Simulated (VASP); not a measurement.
A run of VASP 6.6.1:

The input INCAR:

```
SYSTEM = Pd
PREC = Accurate ; ENCUT = 520
EDIFF = 1E-7 ; ISMEAR = 0
SIGMA = 0.1 ; LREAL = .False.
LASPH = .True. ; NELM = 100
ALGO = Fast ; ISIF = 2
LWAVE = .False. ; LCHARG = .False.
GGA = PS ; NBANDS = 28
```

KPOINTS

```
Automatic mesh
0
Gamma
  18 18 6
  0 0 0
```

POSCAR

```
Pd
1.0
    2.7415817886      0.0000000000      0.0000000000
   -1.3707908943      2.3742794754      0.0000000000
    0.0000000000      0.0000000000      9.0515493213
Pd
4
Direct
    0.0000000000      0.0000000000      0.0000000000
    0.3333333333      0.6666666667      0.2500000000
    0.0000000000      0.0000000000      0.5000000000
    0.6666666667      0.3333333333      0.7500000000
```

Potentials or basis: VASP PAW PBE potentials, release 64 (Pd).

Command:

```sh
$ cat potpaw_PBE.64/Pd/POTCAR > POTCAR
$ mpirun -np 1 vasp_std > vasp.out
```

Hardware: 1 thread of Intel(R) Xeon(R) Platinum 8488C (Sapphire Rapids) (shared host).

Q: How long does it take, and how much memory?

A: Wall time 2.5 min on 1 thread of Intel(R) Xeon(R) Platinum 8488C (Sapphire Rapids), with other jobs on the host, peak memory 0.3 GiB. Counts: scf iterations 18, k points 148.
